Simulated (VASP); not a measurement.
# InAs (F-43m) in VASP: single point with PBE

Aim: the single point of InAs with PBE.

All numbers are computed with VASP 6.6.1; they aren't measurements. Logs are shortened: lines on timing, memory, paths and dates and some standing lists are left out, and cuts for length are marked.

## 1. The cell of the first run

It takes space group F-43m (No. 216, cubic). Conventional cell: a = 6.124 Å, b = 6.124 Å, c = 6.124 Å, α = 90.00°, β = 90.00°, γ = 90.00°. In (site symmetry -43m) has 4 As at 2.65 Å within 3.5 Å. Within 3.5 Å of As (site symmetry -43m) lie 4 In at 2.65 Å.

## 2. Single point, PBE (28.71 Å³/atom)

Input file INCAR:

```
PREC = Accurate ; ENCUT = 500
EDIFF = 1E-6 ; ISMEAR = 0
SIGMA = 0.1 ; LREAL = F
LASPH = T ; NELM = 120
ALGO = Normal ; ISIF = 2
LWAVE = F ; LCHARG = F
GGA = PE ; NBANDS = 16
GGA_COMPAT = F
```

Input file KPOINTS:

```
Automatic mesh
0
Gamma
  12 12 12
```

Input file POSCAR:

```
InAs
1.0
    0.0000000000      3.0619172597      3.0619172597
    3.0619172597      0.0000000000      3.0619172597
    3.0619172597      3.0619172597      0.0000000000
In As
1 1
Direct
    0.0000000000      0.0000000000      0.0000000000
    0.2500000000      0.2500000000      0.2500000000
```

Potentials or basis: VASP PAW PBE potentials, release 64 (In_d, As).

Launch:

```console
> cat potpaw_PBE.64/In_d/POTCAR potpaw_PBE.64/As/POTCAR > POTCAR
> mpirun -np 1 vasp_std > vasp.out
```

OUTCAR:

```text
PREC = Accurate
   ENCUT = 500
   EDIFF = 1E-6
   ISMEAR = 0
   LREAL = F
   LASPH = T
   NELM = 120
   ISIF = 2
   GGA = PE

 ion  position               nearest neighbor table
   1  0.000  0.000  0.000-   2 2.65   2 2.65   2 2.65   2 2.65
   2  0.250  0.250  0.250-   1 2.65   1 2.65   1 2.65   1 2.65

  LATTYP: Found a face centered cubic cell.
 ALAT       =     6.1238345194

  Lattice vectors:

 A1 = (   0.0000000000,   3.0619172597,   3.0619172597)
 A2 = (   3.0619172597,   0.0000000000,   3.0619172597)
 A3 = (   3.0619172597,   3.0619172597,   0.0000000000)

Analysis of symmetry for initial positions (statically):
=====================================================================
 Subroutine PRICEL returns:
 Original cell was already a primitive cell.

 Routine SETGRP: Setting up the symmetry group for a
 face centered cubic supercell.

 Subroutine GETGRP returns: Found 24 space group operations
 (whereof 24 operations were pure point group operations)
 out of a pool of 48 trial point group operations.

The static configuration has the point symmetry T_d .

Analysis of symmetry for dynamics (positions and initial velocities):
=====================================================================
 Subroutine PRICEL returns:
 Original cell was already a primitive cell.

 Routine SETGRP: Setting up the symmetry group for a
 face centered cubic supercell.

 Subroutine GETGRP returns: Found 24 space group operations
 (whereof 24 operations were pure point group operations)
 out of a pool of 48 trial point group operations.

The dynamic configuration has the point symmetry T_d .

 Subroutine INISYM returns: Found 24 space group operations
 (whereof 24 operations are pure point group operations),
 and found     1 'primitive' translations

----------------------------------------------------------------------------------------

                                     Primitive cell

  volume of cell :      57.4130

  direct lattice vectors                    reciprocal lattice vectors
     0.000000000  3.061917260  3.061917260    -0.163296379  0.163296379  0.163296379
     3.061917260  0.000000000  3.061917260     0.163296379 -0.163296379  0.163296379
     3.061917260  3.061917260  0.000000000     0.163296379  0.163296379 -0.163296379

  length of vectors
     4.330204916  4.330204916  4.330204916     0.282837624  0.282837624  0.282837624

  position of ions in fractional coordinates (direct lattice)
     0.000000000  0.000000000  0.000000000
     0.250000000  0.250000000  0.250000000

  ion indices of the primitive-cell ions
   primitive index   ion index
                 1           1
                 2           2

----------------------------------------------------------------------------------------

 KPOINTS: Automatic mesh

Automatic generation of k-mesh.
 Grid dimensions read from file:
 generate k-points for:   12   12   12

 Generating k-lattice:

  Cartesian coordinates                     Fractional coordinates (reciprocal lattice)
    -0.013608032  0.013608032  0.013608032     0.083333333  0.000000000  0.000000000
     0.013608032 -0.013608032  0.013608032     0.000000000  0.083333333  0.000000000
     0.013608032  0.013608032 -0.013608032     0.000000000  0.000000000  0.083333333

  Length of vectors
     0.023569802  0.023569802  0.023569802

  Shift w.r.t. Gamma in fractional coordinates (k-lattice)
     0.000000000  0.000000000  0.000000000

 Subroutine IBZKPT returns following result:
 ===========================================

 Found     72 irreducible k-points:

 Following reciprocal coordinates:
            Coordinates               Weight
  0.000000  0.000000  0.000000      1.000000
  0.083333  0.000000  0.000000      8.000000
  0.166667  0.000000  0.000000      8.000000
  0.250000  0.000000  0.000000      8.000000
  0.333333  0.000000  0.000000      8.000000
  0.416667  0.000000  0.000000      8.000000
[... 16 lines left out ...]
  0.500000  0.166667  0.000000     24.000000
 -0.416667  0.166667  0.000000     24.000000
 [... further k-points ...]
   k-points           NKPTS =     72   k-points in BZ     NKDIM =     72   number of bands    NBANDS=     16
   number of dos      NEDOS =    301   number of ions     NIONS =      2
   total plane-waves  NPLWV =  32768
   dimension x,y,z NGX =    32 NGY =   32 NGZ =   32
   dimension x,y,z NGXF=    64 NGYF=   64 NGZF=   64
   ions per type =               1   1
   NGX,Y,Z   is equivalent  to a cutoff of  12.29, 12.29, 12.29 a.u.
   NGXF,Y,Z  is equivalent  to a cutoff of  24.57, 24.57, 24.57 a.u.
 SYSTEM =  unknown system
   PREC   = accura    normal or accurate (medium, high low for compatibility)
   ISTART =      0    job   : 0-new  1-cont  2-samecut
   ICHARG =      2    charge: 1-file 2-atom 10-const
   ISPIN  =      1    spin polarized calculation?
   LNONCOLLINEAR =      F non collinear calculations
   LSORBIT =      F    spin-orbit coupling
   LASPH  =      T    aspherical Exc in radial PAW
   ENCUT  =  500.0 eV  36.75 Ry    6.06 a.u.   7.89  7.89  7.89*2*pi/ulx,y,z
   NELM   =    120;   NELMIN=  2; NELMDL= -5     # of ELM steps
   EDIFF  = 0.1E-05   stopping-criterion for ELM
   LREAL  =      F    real-space projection
   EDIFFG = 0.1E-04   stopping-criterion for IOM
   NSW    =      0    number of steps for IOM
   IBRION =     -1    ionic relax: 0-MD 1-quasi-New 2-CG
   NFREE  =      0    steps in history (QN), initial steepest desc. (CG)
   ISIF   =      2    stress and relaxation
   ISYM   =      2    0-nonsym 1-usesym 2-fastsym
   POTIM  = 0.5000    time-step for ionic-motion
   TEBEG  =    0.0;   TEEND  =   0.0 temperature during run
   PSTRESS=    0.0 pullay stress
   NELECT =      18.0000    total number of electrons
   NUPDOWN=      -1.0000    fix difference up-down
   EMIN   =  10.00;   EMAX   =-10.00  energy-range for DOS
   EFERMI =   0.00;   METHOD = LEGACY
   ISMEAR =     0;   SIGMA  =   0.10  broadening in eV -4-tet -1-fermi 0-gaus
   EFERMI_NEDOS =   21; number of points for ismear=-14 and -15
   IALGO  =     38    algorithm
   IMIX   =      4    mixing-type and parameters
     AMIX     =   0.40;   BMIX     =  1.00
     AMIX_MAG =   1.60;   BMIX_MAG =  1.00
  volume/ion in A,a.u.               =      28.71       193.72
  Fermi-wavevector in a.u.,A,eV,Ry     =   1.112147  2.101653 16.828653  1.236871
  Thomas-Fermi vector in A             =   2.248718
   LORBIT       =      0    0 simple, 1 ext, 2 COOP (PROOUT), +10 PAW based schemes
   GGA     = PE    functional components
   LHFCALC =     F    Hartree Fock is set to
   AEXX    =    0.0000 exact exchange contribution
   IVDW    =     0    specifies the selected vdW correction
   LEPSILON=     F    determine dielectric tensor
   LRPA    =     F    only Hartree local field effects (RPA)
 non-spin polarized calculation
 Gauss-broadening in eV      SIGMA  =   0.10
  energy-cutoff  :      500.00
  volume of cell :       57.41
 maximum number of plane-waves:      1475
   NGX = 15   NGY = 15   NGZ = 15

 number of electron      17.9999999 magnetization

 Free energy of the ion-electron system (eV)
  ---------------------------------------------------
  ext. energy  EPLUGINS =         0.00000000
  ---------------------------------------------------
  free energy    TOTEN  =        -7.71033621 eV

  energy without entropy =       -7.71018063  energy(sigma->0) =       -7.71025842

 E-fermi :   4.1937     XC(G=0):  -8.9284

 val. band max:        4.1310603693   @ k =   0.0000   0.0000   0.0000
 cond. band min:       4.8389079265   @ k =   0.0833   0.0000   0.0000
 fundamental gap:      0.7078475573
 Fermi energy:         4.1936724829

 k-point     1 :       0.0000    0.0000    0.0000
  band No.  band energies     occupation
      1     -10.1868      2.00000
      2     -10.1868      2.00000
      3     -10.1868      2.00000
      4     -10.0760      2.00000
      5     -10.0760      2.00000
      6      -7.4920      2.00000
[... 8 lines left out ...]
     15      13.7151      0.00000
     16      13.7151      0.00000

 k-point     2 :       0.0833    0.0000    0.0000
  band No.  band energies     occupation
      1     -10.1945      2.00000
      2     -10.1844      2.00000
      3     -10.1844      2.00000
      4     -10.0760      2.00000
      5     -10.0760      2.00000
      6      -7.4244      2.00000
[... 8 lines left out ...]
     15      13.1707      0.00000
     16      13.1707      0.00000

 k-point     3 :       0.1667    0.0000    0.0000
  band No.  band energies     occupation
      1     -10.2152      2.00000
      2     -10.1782      2.00000
      3     -10.1782      2.00000
      4     -10.0759      2.00000
      5     -10.0759      2.00000
      6      -7.2290      2.00000
[... 8 lines left out ...]
     15      12.6815      0.00000
     16      12.6815      0.00000

 k-point     4 :       0.2500    0.0000    0.0000
  band No.  band energies     occupation
      1     -10.2420      2.00000
      2     -10.1706      2.00000
      3     -10.1706      2.00000
      4     -10.0748      2.00000
      5     -10.0748      2.00000
      6      -6.9304      2.00000
[... 8 lines left out ...]
     15      12.6403      0.00000
     16      12.6403      0.00000
[... 324 lines left out ...]
 k-point    22 :       0.4167    0.1667    0.0000
  band No.  band energies     occupation
      1     -10.2915      2.00000
      2     -10.1541      2.00000
      3     -10.1489      2.00000
      4     -10.0837      2.00000
      5     -10.0658      2.00000
      6      -6.2828      2.00000
[... 8 lines left out ...]
     15      14.1180      0.00000
     16      14.7776      0.00000

 k-point    23 :       0.5000    0.1667    0.0000
  band No.  band energies     occupation
      1     -10.3006      2.00000
      2     -10.1531      2.00000
      3     -10.1472      2.00000
      4     -10.0794      2.00000
      5     -10.0669      2.00000
      6      -6.0366      2.00000
[... 8 lines left out ...]
     15      14.3987      0.00000
     16      14.8505      0.00000

 k-point    24 :      -0.4167    0.1667    0.0000
  band No.  band energies     occupation
      1     -10.3004      2.00000
      2     -10.1535      2.00000
      3     -10.1486      2.00000
      4     -10.0752      2.00000
      5     -10.0705      2.00000
      6      -5.9985      2.00000
[... 8 lines left out ...]
     15      13.7168      0.00000
     16      14.1499      0.00000

 [... further k-points ...]

------------------------ aborting loop because EDIFF is reached ----------------------------------------

  FORCE on cell =-STRESS in cart. coord.  units (eV):
  Direction    XX          YY          ZZ          XY          YZ          ZX
  --------------------------------------------------------------------------------------
  -------------------------------------------------------------------------------------
  Total        0.5904240      0.5904240      0.5904240     -0.0000000     -0.0000000     -0.0000000
  in kB       16.4764711     16.4764711     16.4764711     -0.0000000     -0.0000000     -0.0000000
  external PRESSURE =      16.4764711 kB  Pullay stress =       0.0000000 kB

 VOLUME and BASIS-vectors are now :
 -----------------------------------------------------------------------------
  energy-cutoff  :      500.00
  volume of cell :       57.41
      direct lattice vectors                 reciprocal lattice vectors
     0.000000000  3.061917260  3.061917260    -0.163296379  0.163296379  0.163296379
     3.061917260  0.000000000  3.061917260     0.163296379 -0.163296379  0.163296379
     3.061917260  3.061917260  0.000000000     0.163296379  0.163296379 -0.163296379

 POSITION                                       TOTAL-FORCE (eV/Angst)
 -----------------------------------------------------------------------------------
      0.00000      0.00000      0.00000        -0.000000     -0.000000      0.000000
      1.53096      1.53096      1.53096         0.000000      0.000000     -0.000000
 -----------------------------------------------------------------------------------
    total drift:                                0.000000      0.000000      0.000000

  FREE ENERGIE OF THE ION-ELECTRON SYSTEM (eV)
  ---------------------------------------------------
  free  energy   TOTEN  =        -7.7103362089 eV

  energy  without entropy=       -7.7101806255  energy(sigma->0) =       -7.71025842
```

It took 36 s on 1 thread of Intel Xeon (Emerald Rapids), shared host; peak memory 0.21 GiB.

What came out:

* Free energy: -7.7103 eV
* Pressure: 1.6 GPa
* Band gap on the k mesh: zero (filled and empty bands touch)

Caveat: semilocal functionals underestimate gaps, and a narrow one can read as zero; spin-orbit coupling is left out, which moves the levels of the heavy elements.

The gap in the log of VASP goes by the Fermi energy; the results here count the filled bands.